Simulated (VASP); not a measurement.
# Te2W in VASP: single point with PBEsol+D3(BJ)

Aim: the single point of Te2W with PBEsol+D3(BJ).

Program: VASP 6.6.1. These are calculated values, not measurements. Logs are shortened: lines on timing, memory, paths and dates and some standing lists are left out, and cuts for length are marked.

## (1) The cell of the first run

The cell holds a slab with vacuum, 3 atoms: a = 3.519 Å, b = 3.519 Å, c = 23.240 Å, α = 90.00°, β = 90.00°, γ = 120.00°.

## (2) Single point, PBEsol+D3(BJ)

INCAR

```
SYSTEM = Te2W
PREC = Accurate
ENCUT = 400
EDIFF = 1E-6
ISMEAR = 0
SIGMA = 0.04
LREAL = .False.
LASPH = .True.
NELM = 120
ALGO = Normal
ISIF = 2
LWAVE = .False.
LCHARG = .False.
LDIPOL = .True.
IDIPOL = 3
DIPOL = 0.5 0.5 0.407
GGA = PS
IVDW = 12
NBANDS = 20
GGA_COMPAT = .False.
NELMDL = -8
```

KPOINTS

```
Automatic mesh
0
Gamma
  12 12 1
  0 0 0
```

POSCAR

```
Te2W
1.0
    3.5185785170      0.0000000000      0.0000000000
   -1.7592892585      3.0471783809      0.0000000000
    0.0000000000      0.0000000000     23.2400000000
Te W
2 1
Direct
    0.6666666667      0.3333333333      0.3294856759
    0.6666666667      0.3333333333      0.4841360523
    0.3333333333      0.6666666667      0.4066273069
```

Potentials or basis: VASP PAW PBE potentials, release 64 (Te, W_sv).

Started as:

```sh
$ cat potpaw_PBE.64/Te/POTCAR potpaw_PBE.64/W_sv/POTCAR > POTCAR
$ mpirun -np 1 vasp_std > vasp.out
```

OUTCAR:

```text
SYSTEM = Te2W
   PREC = Accurate
   ENCUT = 400
   EDIFF = 1E-6
   ISMEAR = 0
   LREAL = .False.
   LASPH = .True.
   NELM = 120
   ISIF = 2
   GGA = PS
   IVDW = 12
   NELMDL = -8
 IVDW          = 12

 ion  position               nearest neighbor table
   1  0.667  0.333  0.329-   3 2.71   3 2.71   3 2.71   2 3.59
   2  0.667  0.333  0.484-   3 2.72   3 2.72   3 2.72   1 3.59
   3  0.333  0.667  0.407-   1 2.71   1 2.71   1 2.71   2 2.72   2 2.72   2 2.72

  LATTYP: Found a hexagonal cell.
 ALAT       =     3.5185785170
 C/A-ratio  =     6.6049400028

  Lattice vectors:

 A1 = (   3.5185785170,   0.0000000000,   0.0000000000)
 A2 = (  -1.7592892585,   3.0471783809,   0.0000000000)
 A3 = (   0.0000000000,   0.0000000000,  23.2400000000)

Analysis of symmetry for initial positions (statically):
=====================================================================
 Subroutine PRICEL returns:
 Original cell was already a primitive cell.

 Routine SETGRP: Setting up the symmetry group for a
 hexagonal supercell.

 Subroutine GETGRP returns: Found  6 space group operations
 (whereof  6 operations were pure point group operations)
 out of a pool of 24 trial point group operations.

The static configuration has the point symmetry C_3v.

Analysis of symmetry for dynamics (positions and initial velocities):
=====================================================================
 Subroutine PRICEL returns:
 Original cell was already a primitive cell.

 Routine SETGRP: Setting up the symmetry group for a
 hexagonal supercell.

 Subroutine GETGRP returns: Found  6 space group operations
 (whereof  6 operations were pure point group operations)
 out of a pool of 24 trial point group operations.

The dynamic configuration has the point symmetry C_3v.

 Subroutine INISYM returns: Found  6 space group operations
 (whereof  6 operations are pure point group operations),
 and found     1 'primitive' translations

----------------------------------------------------------------------------------------

                                     Primitive cell

  volume of cell :     249.1732

  direct lattice vectors                    reciprocal lattice vectors
     3.518578517  0.000000000  0.000000000     0.284205680  0.164086226  0.000000000
    -1.759289258  3.047178381  0.000000000     0.000000000  0.328172452  0.000000000
     0.000000000  0.000000000 23.240000000     0.000000000  0.000000000  0.043029260

  length of vectors
     3.518578517  3.518578517 23.240000000     0.328172452  0.328172452  0.043029260

  position of ions in fractional coordinates (direct lattice)
     0.666666667  0.333333333  0.329485676
     0.666666667  0.333333333  0.484136052
     0.333333333  0.666666667  0.406627307

  ion indices of the primitive-cell ions
   primitive index   ion index
                 1           1
                 2           2
                 3           3

----------------------------------------------------------------------------------------

 KPOINTS: Automatic mesh

Automatic generation of k-mesh.
 Grid dimensions read from file:
 generate k-points for:   12   12    1

 Generating k-lattice:

  Cartesian coordinates                     Fractional coordinates (reciprocal lattice)
     0.023683807  0.013673852  0.000000000     0.083333333  0.000000000  0.000000000
     0.000000000  0.027347704  0.000000000     0.000000000  0.083333333  0.000000000
     0.000000000  0.000000000  0.043029260     0.000000000  0.000000000  1.000000000

  Length of vectors
     0.027347704  0.027347704  0.043029260

  Shift w.r.t. Gamma in fractional coordinates (k-lattice)
     0.000000000  0.000000000  0.000000000

 Subroutine IBZKPT returns following result:
 ===========================================

 Found     19 irreducible k-points:

 Following reciprocal coordinates:
            Coordinates               Weight
  0.000000  0.000000  0.000000      1.000000
  0.083333  0.000000  0.000000      6.000000
  0.166667  0.000000  0.000000      6.000000
  0.250000  0.000000  0.000000      6.000000
  0.333333 -0.000000  0.000000      6.000000
  0.416667  0.000000  0.000000      6.000000
[... 11 lines left out ...]
  0.333333  0.250000  0.000000     12.000000
  0.333333  0.333333  0.000000      2.000000
   k-points           NKPTS =     19   k-points in BZ     NKDIM =     19   number of bands    NBANDS=     20
   number of dos      NEDOS =    301   number of ions     NIONS =      3
   total plane-waves  NPLWV =  92160
   dimension x,y,z NGX =    24 NGY =   24 NGZ =  160
   dimension x,y,z NGXF=    48 NGYF=   48 NGZF=  320
   ions per type =               2   1
   NGX,Y,Z   is equivalent  to a cutoff of  11.34, 11.34, 11.45 a.u.
   NGXF,Y,Z  is equivalent  to a cutoff of  22.68, 22.68, 22.89 a.u.
 SYSTEM =  Te2W
   PREC   = accura    normal or accurate (medium, high low for compatibility)
   ISTART =      0    job   : 0-new  1-cont  2-samecut
   ICHARG =      2    charge: 1-file 2-atom 10-const
   ISPIN  =      1    spin polarized calculation?
   LNONCOLLINEAR =      F non collinear calculations
   LSORBIT =      F    spin-orbit coupling
   LASPH  =      T    aspherical Exc in radial PAW
   ENCUT  =  400.0 eV  29.40 Ry    5.42 a.u.   5.74  5.74 37.90*2*pi/ulx,y,z
   NELM   =    120;   NELMIN=  2; NELMDL= -8     # of ELM steps
   EDIFF  = 0.1E-05   stopping-criterion for ELM
   LREAL  =      F    real-space projection
   EDIFFG = 0.1E-04   stopping-criterion for IOM
   NSW    =      0    number of steps for IOM
   IBRION =     -1    ionic relax: 0-MD 1-quasi-New 2-CG
   NFREE  =      0    steps in history (QN), initial steepest desc. (CG)
   ISIF   =      2    stress and relaxation
   ISYM   =      2    0-nonsym 1-usesym 2-fastsym
   POTIM  = 0.5000    time-step for ionic-motion
   TEBEG  =    0.0;   TEEND  =   0.0 temperature during run
   PSTRESS=    0.0 pullay stress
   NELECT =      26.0000    total number of electrons
   NUPDOWN=      -1.0000    fix difference up-down
   EMIN   =  10.00;   EMAX   =-10.00  energy-range for DOS
   EFERMI =   0.00;   METHOD = LEGACY
   ISMEAR =     0;   SIGMA  =   0.04  broadening in eV -4-tet -1-fermi 0-gaus
   EFERMI_NEDOS =   21; number of points for ismear=-14 and -15
   IALGO  =     38    algorithm
   IMIX   =      4    mixing-type and parameters
     AMIX     =   0.40;   BMIX     =  1.00
     AMIX_MAG =   1.60;   BMIX_MAG =  1.00
  volume/ion in A,a.u.               =      83.06       560.50
  Fermi-wavevector in a.u.,A,eV,Ry     =   0.770724  1.456457  8.082071  0.594015
  Thomas-Fermi vector in A             =   1.871989
   LORBIT       =      0    0 simple, 1 ext, 2 COOP (PROOUT), +10 PAW based schemes
   GGA     = PS    functional components
   LHFCALC =     F    Hartree Fock is set to
   AEXX    =    0.0000 exact exchange contribution
   IVDW    =    12    specifies the selected vdW correction
   LEPSILON=     F    determine dielectric tensor
   LRPA    =     F    only Hartree local field effects (RPA)
 non-spin polarized calculation
 Gauss-broadening in eV      SIGMA  =   0.04
  energy-cutoff  :      400.00
  volume of cell :      249.17
 maximum number of plane-waves:      4548
 NGX is ok and might be reduce to    24
   NGX = 11   NGY = 11   NGZ = 75

 number of electron      26.0000000 magnetization

 dipolmoment           0.000000      0.000000     -0.000649 electrons x Angstroem

 Free energy of the ion-electron system (eV)
  ---------------------------------------------------
  ext. energy  EPLUGINS =         0.00000000
  ---------------------------------------------------
  free energy    TOTEN  =       -21.03237788 eV

  energy without entropy =      -21.03237788  energy(sigma->0) =      -21.03237788

 E-fermi :  -0.7283     XC(G=0):  -3.6670

 val. band max:       -1.0110339048   @ k =   0.3333   0.3333   0.0000
 cond. band min:       0.1034109220   @ k =   0.3333   0.3333   0.0000
 fundamental gap:      1.1144448268
 Fermi energy:        -0.7283144074

 k-point     1 :       0.0000    0.0000    0.0000
  band No.  band energies     occupation
      1     -74.8504      2.00000
      2     -39.0820      2.00000
      3     -39.0247      2.00000
      4     -39.0247      2.00000
      5     -14.1805      2.00000
      6     -12.9401      2.00000
[... 12 lines left out ...]
     19       3.4431      0.00000
     20       3.9312      0.00000

 k-point     2 :       0.0833    0.0000    0.0000
  band No.  band energies     occupation
      1     -74.8502      2.00000
      2     -39.0805      2.00000
      3     -39.0322      2.00000
      4     -39.0265      2.00000
      5     -14.0758      2.00000
      6     -12.8731      2.00000
[... 12 lines left out ...]
     19       3.5640      0.00000
     20       4.0864      0.00000

 k-point     3 :       0.1667    0.0000    0.0000
  band No.  band energies     occupation
      1     -74.8495      2.00000
      2     -39.0762      2.00000
      3     -39.0527      2.00000
      4     -39.0313      2.00000
      5     -13.7711      2.00000
      6     -12.6786      2.00000
[... 12 lines left out ...]
     19       3.9097      0.00000
     20       4.4197      0.00000

 k-point     4 :       0.2500    0.0000    0.0000
  band No.  band energies     occupation
      1     -74.8485      2.00000
      2     -39.0806      2.00000
      3     -39.0704      2.00000
      4     -39.0380      2.00000
      5     -13.2978      2.00000
      6     -12.3799      2.00000
[... 314 lines left out ...]
 k-point    18 :       0.3333    0.2500    0.0000
  band No.  band energies     occupation
      1     -74.8463      2.00000
      2     -39.1170      2.00000
      3     -39.0829      2.00000
      4     -39.0567      2.00000
      5     -11.7176      2.00000
      6     -11.4235      2.00000
[... 12 lines left out ...]
     19       4.6431      0.00000
     20       6.0404      0.00000

 k-point    19 :       0.3333    0.3333    0.0000
  band No.  band energies     occupation
      1     -74.8462      2.00000
      2     -39.1089      2.00000
      3     -39.0956      2.00000
      4     -39.0559      2.00000
      5     -11.6036      2.00000
      6     -11.3535      2.00000
[... 12 lines left out ...]
     19       3.9933      0.00000
     20       6.1352      0.00000

------------------------ aborting loop because EDIFF is reached ----------------------------------------

 vacuum level on the upper side and lower side of the slab       (xc-potential included)        -0.015        -0.004

 Edisp (eV)   -1.04359

 E8    (eV) :    -0.7512

  FORCE on cell =-STRESS in cart. coord.  units (eV):
  Direction    XX          YY          ZZ          XY          YZ          ZX
  --------------------------------------------------------------------------------------
  -------------------------------------------------------------------------------------
  Total      -1.41583    -1.41583     0.05518     0.00000     0.00000     0.00000
  in kB      -9.10378    -9.10378     0.35480     0.00000     0.00000     0.00000
  external pressure =       -5.95 kB  Pullay stress =        0.00 kB

 VOLUME and BASIS-vectors are now :
 -----------------------------------------------------------------------------
  energy-cutoff  :      400.00
  volume of cell :      249.17
      direct lattice vectors                 reciprocal lattice vectors
     3.518578517  0.000000000  0.000000000     0.284205680  0.164086226  0.000000000
    -1.759289258  3.047178381  0.000000000     0.000000000  0.328172452  0.000000000
     0.000000000  0.000000000 23.240000000     0.000000000  0.000000000  0.043029260

 POSITION                                       TOTAL-FORCE (eV/Angst)
 -----------------------------------------------------------------------------------
      1.75929      1.01573      7.65725        -0.000000      0.000000     -0.073771
      1.75929      1.01573     11.25132         0.000000     -0.000000     -0.029805
     -0.00000      2.03145      9.45002         0.000000     -0.000000      0.103576
 -----------------------------------------------------------------------------------
    total drift:                                0.000000     -0.000000     -0.000006

  FREE ENERGIE OF THE ION-ELECTRON SYSTEM (eV)
  ---------------------------------------------------
  free  energy   TOTEN  =       -22.0759659059 eV

  energy  without entropy=      -22.0759659059  energy(sigma->0) =      -22.07596591

 vacuum level on the upper side and lower side of the slab         3.766         3.777
```

It took 85 s on 1 thread of Intel Xeon 8481C, shared host; peak memory 0.31 GiB.

What came out:

```yaml
Free_energy: -22.0760 eV
Largest_force: 0.104 eV/Å
Band_gap_on_the_k_mesh: 1.11 eV
Dispersion_energy_per_atom: -0.348 eV
```

Forces in eV/Å, atoms in the order of the input:
```
Te   0.000  0.000 -0.074
Te   0.000  0.000 -0.030
W    0.000  0.000  0.104
```

Caveat: the PAW data sets were made with another functional, which shifts forces and pressure a little; spin-orbit coupling is left out, which moves the levels of the heavy elements.
